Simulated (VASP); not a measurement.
Fe:

```
Fe
1.0
    -1.44300    1.44300    1.44300
     1.44300   -1.44300    1.44300
     1.44300    1.44300   -1.44300
Fe
1
Direct
  0.00000 0.00000 0.00000
```

* Program: VASP 6.6.1
* Task: relaxation of cell and atoms
* Functional: PBEsol
* Potentials or basis: VASP PAW PBE potentials, release 64 (Fe)
* Cutoff: 600 eV
* k mesh: 12 × 12 × 12
* Occupations: methfessel-paxton, width 0.05 eV
* Spin: collinear spin, ferromagnetic start
* Starting moments: [3.5] μB

At the start: pressure -16.9 GPa; volume 12.02 Å³/atom.

Task: How do energy, volume and symmetry change on relaxing?

Result: Over 4 steps the energy falls by 73.3 meV/atom and the volume is 10.79 Å³/atom (-10.2 %); space group Im-3m (No. 229, to 0.1 Å) before and after; moment 2.07 μB per cell.

The path:
```tsv
step	energy change (eV)	largest force (eV/Å)	pressure (GPa)	volume (Å³)
1	0.0000	0.0000	-16.90	12.02
2	-0.0179	0.0000	22.22	9.95
3	-0.0733	0.0000	-0.62	10.82
4	-0.0733	0.0000	-0.04	10.79
```

Final structure:
```
Fe
1.0
    -1.39206    1.39206    1.39206
     1.39206   -1.39206    1.39206
     1.39206    1.39206   -1.39206
Fe
1
Direct
  0.00000 0.00000 0.00000
```

Caveat: the PAW data sets were made with another functional, which shifts forces and pressure a little.

Cost: the PBEsol cell relaxation behind this took 46 s of wall time on one MPI rank of AMD EPYC 7R13 (Zen 3). Launch command: `mpirun -np 1 vasp_std > vasp.out`. The host was shared, so the time is rough.
